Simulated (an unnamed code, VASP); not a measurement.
## As in VASP and in the unnamed code

```
CELL_PARAMETERS angstrom
3.61440 0.00000 0.00000
-1.80720 3.13016 0.00000
0.00000 0.00000 10.63998
ATOMIC_POSITIONS crystal
As 0.00000 0.00000 0.93726
As 0.00000 0.00000 0.43726
As 0.33333 0.66667 0.06774
As 0.66667 0.33333 0.56774
```

Alike in both runs: functional PBE; k mesh 15 × 15 × 6; occupations gaussian, width 0.1 eV; no spin polarisation.

The unnamed code relaxed the structure, and its values are those at the end. VASP's run is a single point on that final structure, the one shown.

|  | VASP | unnamed code |
| --- | --- | --- |
| version | VASP 6.6.1 | unnamed code |
| potentials or method | VASP PAW PBE potentials, release 64 (As) | scalar-relativistic, plane waves, PAW |
| plane-wave cutoff (eV) | 520 | 420 |
| valence electrons in the cell | 20 | 60 |

VASP gave:

```
gap on the k mesh at the Fermi level (eV) : 0.66
least direct gap on the mesh (eV)         : 1.06
pressure (GPa)                            : 0.2
rms of the force components (eV/Å)        : 0.050
```

Q: Estimate the unnamed code's values.

A: gap on the k mesh at the Fermi level (eV): 0.69; least direct gap on the mesh (eV): 1.10; pressure (GPa): 0.0; rms of the force components (eV/Å): 0.001.

VASP's potentials hold 20 valence electrons a cell and the unnamed code's 60, so a difference there can come from the potentials and not from the codes.
